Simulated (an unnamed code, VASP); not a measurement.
## Two plane-wave programs on CuO

Contents of INCAR:

```
SYSTEM = CuO
PREC = Accurate
ENCUT = 600
EDIFF = 1E-7
ISMEAR = -1
SIGMA = 0.05
LREAL = .False.
LASPH = .True.
NELM = 60
ALGO = Normal
ISIF = 3
LWAVE = .False.
LCHARG = .False.
GGA = B5
ALDAX = 1.0
AGGAX = 1.0
AGGAC = 1.0
ALDAC = 0.0
IVDW = 12
VDW_S6 = 1.0
VDW_S8 = 2.6996
VDW_A1 = 0.4298
VDW_A2 = 4.2359
IBRION = 2
NSW = 60
EDIFFG = -0.01
```

File KPOINTS:

```
regular mesh
0
Gamma
  9 9 5
  0 0 0
```

POSCAR

```
CuO
1.0
    1.9909680000     -2.1535500000      0.0000000000
    1.9909680000      2.1535500000      0.0000000000
    0.0000000000      0.0000000000      5.1559280000
Cu O
2 2
Direct
    0.5000000000      0.0000000000      0.0000000000
    0.0000000000      0.5000000000      0.5000000000
    0.5000000000      0.5000000000      0.2500000000
    0.5000000000      0.5000000000      0.7500000000
```

File input.yaml:

```yaml
crystal:
  lattice:
    - [1.990968, -2.15355, 0.0]
    - [1.990968, 2.15355, 0.0]
    - [0.0, 0.0, 5.155928]
  atoms:
    - { symbol: Cu, position: [0.5, 0.0, 0.0] }
    - { symbol: Cu, position: [0.0, 0.5, 0.5] }
    - { symbol: O, position: [0.5, 0.5, 0.25] }
    - { symbol: O, position: [0.5, 0.5, 0.75] }
hamiltonian:
  xc: blyp
  pseudopotentials: { kind: paw }
  dispersion: d3bj
kpoints:
  mp_grid: { grid: [9, 9, 5] }
scf:
  occupations: { method: fermi_dirac, width: 0.05 }
output:
  forces: true
  stress: true
  eigenvalues: true
relax:
  f_tol: 0.01
  max_steps: 40
  cell: { stress_tol: 0.05 }
```

Alike in both runs: task relaxation of cell and atoms; functional BLYP; dispersion D3(BJ); k mesh 9 × 9 × 5; occupations fermi-dirac, width 0.05 eV; no spin polarisation.

|  | VASP | unnamed code |
| --- | --- | --- |
| version | VASP 6.6.1 | unnamed code |
| potentials or method | VASP PAW PBE potentials, release 64 (Cu, O) | unnamed-code PAW |
| plane-wave cutoff (eV) | 600 | 420 |
| valence electrons in the cell | 34 | 50 |

|  | VASP | unnamed code | unnamed code less VASP |
| --- | --- | --- | --- |
| gap on the k mesh at the Fermi level, each at its own relaxed structure (eV) | none | none | - |
| relaxed volume (Å³/atom) | 11.03 | 10.98 | -0.054 |
| relaxed length of the cell vector where the two differ most in proportion (Å) | 2.917 | 2.912 | -0.0049 |

VASP's potentials were made for PBE, not for BLYP. A gap of «none» marks a metal or a gap that the smearing closes. VASP's potentials hold 34 valence electrons a cell and the unnamed code's 50, so a difference there can come from the potentials and not from the codes.

Noted on the unnamed code's run: the plane-wave basis is chosen anew once the cell has moved, so the energies of steps on either side of that aren't comparable.

Cost of the runs:

- unnamed code: 25 s of wall time on 2 threads of an Arm Neoverse V2, started by `dft run input.yaml --threads 2 --pin off --max-ram 5632MiB --backend cpu --events-out ev --progress --plain --runs-dir out`.

Each run was timed once on a host shared with other jobs, which can slow it. The unnamed code's time covers its whole relaxation, of 10 steps. The unnamed code was a development build. These times show the scale of the cost.
